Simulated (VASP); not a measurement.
Here is a VASP 6.6.1 calculation.

The input INCAR:

```
ALGO     = Normal         # electronic algorithm
EDIFF    = 1E-7           # SCF threshold, eV
ENCUT    = 520            # plane-wave cutoff, eV
GGA      = PE             # functional
ISIF     = 2              # what is computed and relaxed
ISMEAR   = -1             # smearing method
IVDW     = 12             # dispersion correction
LASPH    = T              # aspherical terms in the spheres
LCHARG   = F              # write CHGCAR
LREAL    = Auto         
LWAVE    = F              # write WAVECAR
NBANDS   = 100            # bands
NELM     = 100            # most SCF steps
PREC     = Accurate       # precision mode
SIGMA    = 0.05           # smearing width, eV
```

KPOINTS

```
k-points
0
Gamma
  2 2 1
```

File POSCAR:

```
Li3Zr8N12
1.0
    5.7061540000     -3.3044350000      0.0000000000
    5.7061540000      3.3044350000      0.0000000000
    0.0000000000      0.0000000000      8.7972140000
Li Zr N
3 8 12
Direct
    0.6576742440      0.4097347324      0.1720544709
    0.4165148999      0.5408024105      0.8854507802
    0.6248315836      0.3336774226      0.5964047254
    0.9931002320      0.3367096539      0.3911124590
    0.6879946014     -0.0138803031      0.3605800655
    0.0277843999      0.6508863825      0.1309391814
    0.3476570283      0.9607724323      0.1181851436
    0.9998587736      0.3154755129      0.8843936273
    0.6817367287      0.0109715298      0.8839844069
    0.0516005051      0.6544267069      0.6259254350
    0.3795891561      0.9632592843      0.6133191713
    0.0593951087      0.3362654360      0.1115580455
    0.6788439174      0.9464539627      0.1295864804
    0.9752985599      0.6604792337      0.3926811375
    0.3430820862      0.0318639808      0.3799270996
    0.3272278316      0.6816303240      0.1381573757
    0.7270643800      0.2569083624      0.3881797123
    0.0161875290      0.3485590236      0.6331322621
    0.6941664675      0.9570858471      0.6248682822
    0.9772682490      0.6664132920      0.8913390080
    0.3560935832      0.0209379515      0.8637393611
    0.3520367526      0.6761163607      0.6389636537
    0.7204321365      0.2755451891      0.8336275553
```

Potentials or basis: VASP PAW PBE potentials, release 64 (Li_sv, Zr_sv, N).

The run is started by

```sh
$ cat potpaw_PBE.64/Li_sv/POTCAR potpaw_PBE.64/Zr_sv/POTCAR potpaw_PBE.64/N/POTCAR > POTCAR
$ mpirun -np 1 vasp_std > vasp.out
```

(1) Estimate the band gap on the k mesh.

(2) What does it give for the largest force?

## Answers

(1) zero (an odd number of electrons rules out a gap without spin polarisation).

(2) 3.060 eV/Å.

Caveat: the k points lie up to 0.71 Å⁻¹ apart, too coarse for converged energies and pressures of a metal; the atoms stand as in a frame of molecular dynamics; an odd number of electrons without spin polarisation forces a metal; a magnetic or distorted state may lie lower.

Time and hardware: the PBE+D3(BJ) single point behind this (23 atoms in its input) took 4.2 min on one MPI rank of Intel Xeon 6975P-C (Granite Rapids). The host was shared with other jobs, which can slow a run.
